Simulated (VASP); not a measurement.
# ZnSe (F-43m) in VASP: relaxation of volume and atoms at fixed shape with PBEsol

Aim: the relaxation of volume and atoms at fixed shape of ZnSe with PBEsol.

All numbers are computed with VASP 6.6.1; they aren't measurements. Logs are shortened: lines on timing, memory, paths and dates and some standing lists are left out, and cuts for length are marked.

### Step 1. The cell of the first run

The structure is cubic, space group F-43m (No. 216). Conventional cell: a = 5.633 Å, b = 5.633 Å, c = 5.633 Å, α = 90.00°, β = 90.00°, γ = 90.00°. Zn (site symmetry -43m) has 4 Se at 2.44 Å within 3.2 Å. Within 3.2 Å of Se (site symmetry -43m) lie 4 Zn at 2.44 Å.

### Step 2. Relaxation of volume and atoms at fixed shape, PBEsol

File INCAR:

```
PREC = Accurate
ENCUT = 600
EDIFF = 1E-6
ISMEAR = -1
SIGMA = 0.05
LREAL = Auto
LASPH = True
NELM = 60
ALGO = Normal
ISIF = 8
LWAVE = False
LCHARG = False
GGA = PS
IBRION = 2
NSW = 100
EDIFFG = -0.03
LUSENCCL = False
```

File KPOINTS:

```
Automatic mesh
0
Gamma
  1 1 1
  0.5 0.5 0.5
```

File POSCAR:

```
ZnSe
1.0
   11.2667460000      0.0000000000      0.0000000000
    0.0000000000     11.2667460000      0.0000000000
    0.0000000000      0.0000000000     11.2667460000
Zn Se
32 32
Direct
    0.0000000000      0.0000000000      0.0000000000
    0.0000000000      0.0000000000      0.5000000000
    0.0000000000      0.5000000000      0.0000000000
    0.0000000000      0.5000000000      0.5000000000
    0.5000000000      0.0000000000      0.0000000000
    0.5000000000      0.0000000000      0.5000000000
    0.5000000000      0.5000000000      0.0000000000
    0.5000000000      0.5000000000      0.5000000000
    0.2500000000      0.2500000000      0.0000000000
    0.2500000000      0.2500000000      0.5000000000
    0.2500000000      0.7500000000      0.0000000000
    0.2500000000      0.7500000000      0.5000000000
    0.7500000000      0.2500000000      0.0000000000
    0.7500000000      0.2500000000      0.5000000000
    0.7500000000      0.7500000000      0.0000000000
    0.7500000000      0.7500000000      0.5000000000
    0.2500000000      0.0000000000      0.2500000000
    0.2500000000      0.0000000000      0.7500000000
    0.2500000000      0.5000000000      0.2500000000
    0.2500000000      0.5000000000      0.7500000000
    0.7500000000      0.0000000000      0.2500000000
    0.7500000000      0.0000000000      0.7500000000
    0.7500000000      0.5000000000      0.2500000000
    0.7500000000      0.5000000000      0.7500000000
    0.0000000000      0.2500000000      0.2500000000
    0.0000000000      0.2500000000      0.7500000000
    0.0000000000      0.7500000000      0.2500000000
    0.0000000000      0.7500000000      0.7500000000
    0.5000000000      0.2500000000      0.2500000000
    0.5000000000      0.2500000000      0.7500000000
    0.5000000000      0.7500000000      0.2500000000
    0.5000000000      0.7500000000      0.7500000000
    0.1250000000      0.1250000000      0.1250000000
    0.1250000000      0.1250000000      0.6250000000
    0.1250000000      0.6250000000      0.1250000000
    0.1250000000      0.6250000000      0.6250000000
    0.6250000000      0.1250000000      0.1250000000
    0.6250000000      0.1250000000      0.6250000000
    0.6250000000      0.6250000000      0.1250000000
    0.6250000000      0.6250000000      0.6250000000
    0.3750000000      0.3750000000      0.1250000000
    0.3750000000      0.3750000000      0.6250000000
    0.3750000000      0.8750000000      0.1250000000
    0.3750000000      0.8750000000      0.6250000000
    0.8750000000      0.3750000000      0.1250000000
    0.8750000000      0.3750000000      0.6250000000
    0.8750000000      0.8750000000      0.1250000000
    0.8750000000      0.8750000000      0.6250000000
    0.3750000000      0.1250000000      0.3750000000
    0.3750000000      0.1250000000      0.8750000000
    0.3750000000      0.6250000000      0.3750000000
    0.3750000000      0.6250000000      0.8750000000
    0.8750000000      0.1250000000      0.3750000000
    0.8750000000      0.1250000000      0.8750000000
    0.8750000000      0.6250000000      0.3750000000
    0.8750000000      0.6250000000      0.8750000000
    0.1250000000      0.3750000000      0.3750000000
    0.1250000000      0.3750000000      0.8750000000
    0.1250000000      0.8750000000      0.3750000000
    0.1250000000      0.8750000000      0.8750000000
    0.6250000000      0.3750000000      0.3750000000
    0.6250000000      0.3750000000      0.8750000000
    0.6250000000      0.8750000000      0.3750000000
    0.6250000000      0.8750000000      0.8750000000
```

Potentials or basis: VASP PAW PBE potentials, release 64 (Zn, Se).

The run is started by

```
cat potpaw_PBE.64/Zn/POTCAR potpaw_PBE.64/Se/POTCAR > POTCAR
mpirun -np 1 vasp_std > vasp.out
```

OUTCAR:

```text
PREC = Accurate
   ENCUT = 600
   EDIFF = 1E-6
   ISMEAR = -1
   LREAL = Auto
   LASPH = True
   NELM = 60
   ISIF = 8
   GGA = PS
   IBRION = 2
   NSW = 100
   EDIFFG = -0.03

 ion  position               nearest neighbor table
   1  0.000  0.000  0.000-  33 2.44  47 2.44  54 2.44  60 2.44
   2  0.000  0.000  0.500-  34 2.44  48 2.44  53 2.44  59 2.44
   3  0.000  0.500  0.000-  35 2.44  45 2.44  56 2.44  58 2.44
   4  0.000  0.500  0.500-  36 2.44  46 2.44  55 2.44  57 2.44
   5  0.500  0.000  0.000-  37 2.44  43 2.44  50 2.44  64 2.44
   6  0.500  0.000  0.500-  38 2.44  44 2.44  49 2.44  63 2.44
[... 56 lines left out ...]
  63  0.625  0.875  0.375-   6 2.44  16 2.44  21 2.44  31 2.44
  64  0.625  0.875  0.875-   5 2.44  15 2.44  22 2.44  32 2.44

  LATTYP: Found a simple cubic cell.
 ALAT       =    11.2667460000

  Lattice vectors:

 A1 = (  11.2667460000,   0.0000000000,   0.0000000000)
 A2 = (   0.0000000000,  11.2667460000,   0.0000000000)
 A3 = (   0.0000000000,   0.0000000000,  11.2667460000)

Analysis of symmetry for initial positions (statically):
=====================================================================
 Subroutine PRICEL returns following result:

  LATTYP: Found a face centered cubic cell.
 ALAT       =     5.6333730000

  Lattice vectors:

 A1 = (   2.8166865000,  -2.8166865000,   0.0000000000)
 A2 = (   2.8166865000,   0.0000000000,   2.8166865000)
 A3 = (   0.0000000000,  -2.8166865000,   2.8166865000)

  32 primitive cells build up your supercell.

 Routine SETGRP: Setting up the symmetry group for a
 simple cubic supercell.

 Subroutine GETGRP returns: Found 24 space group operations
 (whereof 24 operations were pure point group operations)
 out of a pool of 48 trial point group operations.

The static configuration has the point symmetry T_d .

Analysis of symmetry for dynamics (positions and initial velocities):
=====================================================================
 Subroutine PRICEL returns following result:

  LATTYP: Found a face centered cubic cell.
 ALAT       =     5.6333730000

  Lattice vectors:

 A1 = (   2.8166865000,  -2.8166865000,   0.0000000000)
 A2 = (   2.8166865000,   0.0000000000,   2.8166865000)
 A3 = (   0.0000000000,  -2.8166865000,   2.8166865000)

  32 primitive cells build up your supercell.

 Routine SETGRP: Setting up the symmetry group for a
 simple cubic supercell.

 Subroutine GETGRP returns: Found 24 space group operations
 (whereof 24 operations were pure point group operations)
 out of a pool of 48 trial point group operations.

The dynamic configuration has the point symmetry T_d .

 Subroutine INISYM returns: Found 24 space group operations
 (whereof 24 operations are pure point group operations),
 and found    32 'primitive' translations

----------------------------------------------------------------------------------------

                                     Primitive cell

  volume of cell :      44.6936

  direct lattice vectors                    reciprocal lattice vectors
     2.816686500 -2.816686500  0.000000000     0.177513543 -0.177513543 -0.177513543
     2.816686500  0.000000000  2.816686500     0.177513543  0.177513543  0.177513543
[... 84 lines left out ...]
  Thomas-Fermi vector in A             =   2.344566
   LORBIT       =      0    0 simple, 1 ext, 2 COOP (PROOUT), +10 PAW based schemes
   GGA     = PS    functional components
   LHFCALC =     F    Hartree Fock is set to
   AEXX    =    0.0000 exact exchange contribution
   IVDW    =     0    specifies the selected vdW correction
   LEPSILON=     F    determine dielectric tensor
   LRPA    =     F    only Hartree local field effects (RPA)
 conjugate gradient relaxation of ions
 non-spin polarized calculation
  energy-cutoff  :      600.00
  volume of cell :     1430.20
 maximum number of plane-waves:     47600
 NGX is ok and might be reduce to    90

--------------------------------------- Ionic step        1  -------------------------------------------

 number of electron     576.0000848 magnetization

 Free energy of the ion-electron system (eV)
  ---------------------------------------------------
  ext. energy  EPLUGINS =         0.00000000
  ---------------------------------------------------
  free energy    TOTEN  =      -214.66722425 eV

  energy without entropy =     -214.66722425  energy(sigma->0) =     -214.66722425

------------------------ aborting loop because EDIFF is reached ----------------------------------------

  FORCE on cell =-STRESS in cart. coord.  units (eV):
  Direction    XX          YY          ZZ          XY          YZ          ZX
  --------------------------------------------------------------------------------------
  -------------------------------------------------------------------------------------
  Total        5.8030481      5.8030481      5.8030481      0.0000000      0.0000000      0.0000000
  in kB        6.5008664      6.5008664      6.5008664      0.0000000      0.0000000      0.0000000
  external PRESSURE =       6.5008664 kB  Pullay stress =       0.0000000 kB

 VOLUME and BASIS-vectors are now :
 -----------------------------------------------------------------------------
  energy-cutoff  :      600.00
  volume of cell :     1430.20
      direct lattice vectors                 reciprocal lattice vectors
    11.266746000  0.000000000  0.000000000     0.088756771  0.000000000  0.000000000
     0.000000000 11.266746000  0.000000000     0.000000000  0.088756771  0.000000000
     0.000000000  0.000000000 11.266746000     0.000000000  0.000000000  0.088756771

 POSITION                                       TOTAL-FORCE (eV/Angst)
 -----------------------------------------------------------------------------------
      0.00000      0.00000      0.00000        -0.000000     -0.000000     -0.000000
      0.00000      0.00000      5.63337        -0.000000     -0.000000     -0.000000
      0.00000      5.63337      0.00000        -0.000000     -0.000000     -0.000000
      0.00000      5.63337      5.63337        -0.000000     -0.000000     -0.000000
      5.63337      0.00000      0.00000        -0.000000     -0.000000     -0.000000
      5.63337      0.00000      5.63337        -0.000000     -0.000000     -0.000000
[... 56 lines left out ...]
      7.04172      9.85840      4.22503        -0.000000     -0.000000      0.000000
      7.04172      9.85840      9.85840        -0.000000      0.000000      0.000000
 -----------------------------------------------------------------------------------
    total drift:                                0.000001      0.000001     -0.000000

  FREE ENERGIE OF THE ION-ELECTRON SYSTEM (eV)
  ---------------------------------------------------
  free  energy   TOTEN  =      -214.6672242485 eV

  energy  without entropy=     -214.6672242484  energy(sigma->0) =     -214.66722425

--------------------------------------- Ionic step        2  -------------------------------------------

 number of electron     576.0000850 magnetization

 Free energy of the ion-electron system (eV)
  ---------------------------------------------------
  ext. energy  EPLUGINS =         0.00000000
  ---------------------------------------------------
  free energy    TOTEN  =      -214.69399195 eV

  energy without entropy =     -214.69399195  energy(sigma->0) =     -214.69399195

 E-fermi :   2.4360     XC(G=0):  -9.5365

 val. band max:        1.0741714280   @ k =   0.5000   0.5000   0.5000
 cond. band min:       4.2140289366   @ k =   0.5000   0.5000   0.5000
 fundamental gap:      3.1398575086
 Fermi energy:         2.4359514800

 k-point     1 :       0.5000    0.5000    0.5000
  band No.  band energies     occupation
      1     -11.3823      2.00000
      2     -11.3823      2.00000
      3     -11.3823      2.00000
      4     -11.3823      2.00000
      5     -11.3823      2.00000
      6     -11.3823      2.00000
[... 292 lines left out ...]
    299       5.1926      0.00000
    300       5.1926      0.00000
 [bands above 300 left out]

------------------------ aborting loop because EDIFF is reached ----------------------------------------

  FORCE on cell =-STRESS in cart. coord.  units (eV):
  Direction    XX          YY          ZZ          XY          YZ          ZX
  --------------------------------------------------------------------------------------
  -------------------------------------------------------------------------------------
  Total       -1.8604574     -1.8604574     -1.8604574     -0.0000000     -0.0000000      0.0000000
  in kB       -2.0570651     -2.0570651     -2.0570651     -0.0000000     -0.0000000      0.0000000
  external PRESSURE =      -2.0570651 kB  Pullay stress =       0.0000000 kB

 VOLUME and BASIS-vectors are now :
 -----------------------------------------------------------------------------
  energy-cutoff  :      600.00
  volume of cell :     1449.05
      direct lattice vectors                 reciprocal lattice vectors
    11.316029993  0.000000000  0.000000000     0.088370215  0.000000000  0.000000000
     0.000000000 11.316029993  0.000000000     0.000000000  0.088370215  0.000000000
     0.000000000  0.000000000 11.316029993     0.000000000  0.000000000  0.088370215

 POSITION                                       TOTAL-FORCE (eV/Angst)
 -----------------------------------------------------------------------------------
     11.31603     11.31603     11.31603        -0.000000      0.000000     -0.000000
     11.31603     11.31603      5.65801        -0.000000      0.000000     -0.000000
     11.31603      5.65801     11.31603        -0.000000      0.000000     -0.000000
     11.31603      5.65801      5.65801        -0.000000      0.000000     -0.000000
      5.65801     11.31603     11.31603        -0.000000      0.000000     -0.000000
      5.65801     11.31603      5.65801        -0.000000      0.000000     -0.000000
[... 56 lines left out ...]
      7.07252      9.90153      4.24351         0.000000      0.000000      0.000000
      7.07252      9.90153      9.90153         0.000000      0.000000      0.000000
 -----------------------------------------------------------------------------------
    total drift:                                0.000001      0.000001     -0.000000

  FREE ENERGIE OF THE ION-ELECTRON SYSTEM (eV)
  ---------------------------------------------------
  free  energy   TOTEN  =      -214.6939919465 eV

  energy  without entropy=     -214.6939919464  energy(sigma->0) =     -214.69399195

 reached required accuracy - stopping structural energy minimisation
```

It took 3.6 min on 1 × NVIDIA H100 80GB with 1 thread of AMD EPYC 7R13 (Zen 3), shared host; peak memory 2.2 GiB.

Results:

```yaml
Free_energy: -214.6940 eV
Relaxed_volume: 22.64 Å³/atom
Relaxed_cell: a = 11.316 Å, b = 11.316 Å, c = 11.316 Å, α = 90.00°, β = 90.00°, γ = 90.00°
Space_group_after_relaxing_to_0.1_Å: F-43m (No. 216)
Energy_gained_by_relaxing: 0.4 meV/atom
Ionic_steps: 2
Pressure_after_relaxing: -0.2 GPa
Band_gap_on_the_k_mesh: 3.14 eV
```

The path:
| step | energy change (eV) | largest force (eV/Å) | pressure (GPa) | volume (Å³) |
| --- | --- | --- | --- | --- |
| 1 | 0.0000 | 0.0000 | 0.65 | 1430.20 |
| 2 | -0.0268 | 0.0000 | -0.21 | 1449.05 |

Final structure:
```
Zn Se
1.0
    11.31603    0.00000    0.00000
     0.00000   11.31603    0.00000
     0.00000    0.00000   11.31603
Zn Se
32 32
Direct
  0.00000 0.00000 0.00000
  0.00000 0.00000 0.50000
  0.00000 0.50000 0.00000
  0.00000 0.50000 0.50000
  0.50000 0.00000 0.00000
  0.50000 0.00000 0.50000
  0.50000 0.50000 0.00000
  0.50000 0.50000 0.50000
  0.25000 0.25000 0.00000
  0.25000 0.25000 0.50000
  0.25000 0.75000 0.00000
  0.25000 0.75000 0.50000
  0.75000 0.25000 0.00000
  0.75000 0.25000 0.50000
  0.75000 0.75000 0.00000
  0.75000 0.75000 0.50000
  0.25000 0.00000 0.25000
  0.25000 0.00000 0.75000
  0.25000 0.50000 0.25000
  0.25000 0.50000 0.75000
  0.75000 0.00000 0.25000
  0.75000 0.00000 0.75000
  0.75000 0.50000 0.25000
  0.75000 0.50000 0.75000
  0.00000 0.25000 0.25000
  0.00000 0.25000 0.75000
  0.00000 0.75000 0.25000
  0.00000 0.75000 0.75000
  0.50000 0.25000 0.25000
  0.50000 0.25000 0.75000
  0.50000 0.75000 0.25000
  0.50000 0.75000 0.75000
  0.12500 0.12500 0.12500
  0.12500 0.12500 0.62500
  0.12500 0.62500 0.12500
  0.12500 0.62500 0.62500
  0.62500 0.12500 0.12500
  0.62500 0.12500 0.62500
  0.62500 0.62500 0.12500
  0.62500 0.62500 0.62500
  0.37500 0.37500 0.12500
  0.37500 0.37500 0.62500
  0.37500 0.87500 0.12500
  0.37500 0.87500 0.62500
  0.87500 0.37500 0.12500
  0.87500 0.37500 0.62500
  0.87500 0.87500 0.12500
  0.87500 0.87500 0.62500
  0.37500 0.12500 0.37500
  0.37500 0.12500 0.87500
  0.37500 0.62500 0.37500
  0.37500 0.62500 0.87500
  0.87500 0.12500 0.37500
  0.87500 0.12500 0.87500
  0.87500 0.62500 0.37500
  0.87500 0.62500 0.87500
  0.12500 0.37500 0.37500
  0.12500 0.37500 0.87500
  0.12500 0.87500 0.37500
  0.12500 0.87500 0.87500
  0.62500 0.37500 0.37500
  0.62500 0.37500 0.87500
  0.62500 0.87500 0.37500
  0.62500 0.87500 0.87500
```

Caveat: the k points lie up to 0.56 Å⁻¹ apart in the final cell; the PAW data sets were made with another functional, which shifts forces and pressure a little; a shifted mesh leaves out Γ, where band edges can lie. A k mesh can miss the band edges.
